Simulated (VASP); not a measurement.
# CuAu: single point with PBEsol

The system is CuAu.

```
Cu Au
1.0
     2.89800    0.00000    0.00000
     0.00000    2.89800    0.00000
     0.00000    0.00000    3.67000
Cu Au
1 1
Direct
  0.50000 0.50000 0.50000
  0.00000 0.00000 0.00000
```

This cell differs from its parent crystal: strain +0.0350 x Voigt [1, 1, 0, 0, 0, 0].

```yaml
Program: VASP 6.6.1
Task: single point
Functional: PBEsol
Potentials_or_basis: VASP PAW PBE potentials, release 64 (Cu, Au)
Cutoff: 520 eV
k_mesh: 18 × 18 × 14
Occupations: gaussian, width 0.15 eV
Spin: no spin polarisation
```

```
Pressure               : -11.2 GPa
Band gap on the k mesh : zero (bands 11 and 12 overlap by 6.85 eV)
```

Stress tensor (GPa, compression positive):
```
-11.38   0.00   0.00
  0.00 -11.38   0.00
  0.00   0.00 -10.93
```

Levels at points of the mesh, in eV from the Fermi level:
| k point | band 9 | band 10 | band 11 | band 12 | band 13 | band 14 |
| --- | --- | --- | --- | --- | --- | --- |
| (0.00, 0.00, 0.00) | -1.62 | -1.43 | -1.43 | 2.60 | 8.09 | 9.32 |
| (0.50, 0.00, 0.00) | -2.28 | -2.09 | -0.92 | -0.42 | 9.52 | 9.56 |
| (0.50, 0.50, 0.00) | -1.31 | -1.31 | 0.56 | 0.56 | 4.41 | 6.18 |
| (0.00, 0.00, 0.50) | -2.22 | -2.22 | -2.12 | -1.91 | 13.85 | 13.90 |
| (0.50, 0.00, 0.50) | -1.50 | -1.47 | -0.86 | -0.85 | 2.34 | 4.13 |
| (0.50, 0.50, 0.50) | -1.77 | -1.60 | 4.94 | 5.30 | 5.30 | 5.38 |

It took 3.5 min on 1 thread of AMD EPYC 9R14 (Zen 4), with other jobs on the host, peak memory 0.32 GiB.

Caveat: the cell differs from its parent crystal (strain +0.0350 x Voigt [1, 1, 0, 0, 0, 0]); the cell stands under tension; the PAW data sets were made with another functional, which shifts forces and pressure a little; spin-orbit coupling is left out, which moves the levels of the heavy elements.
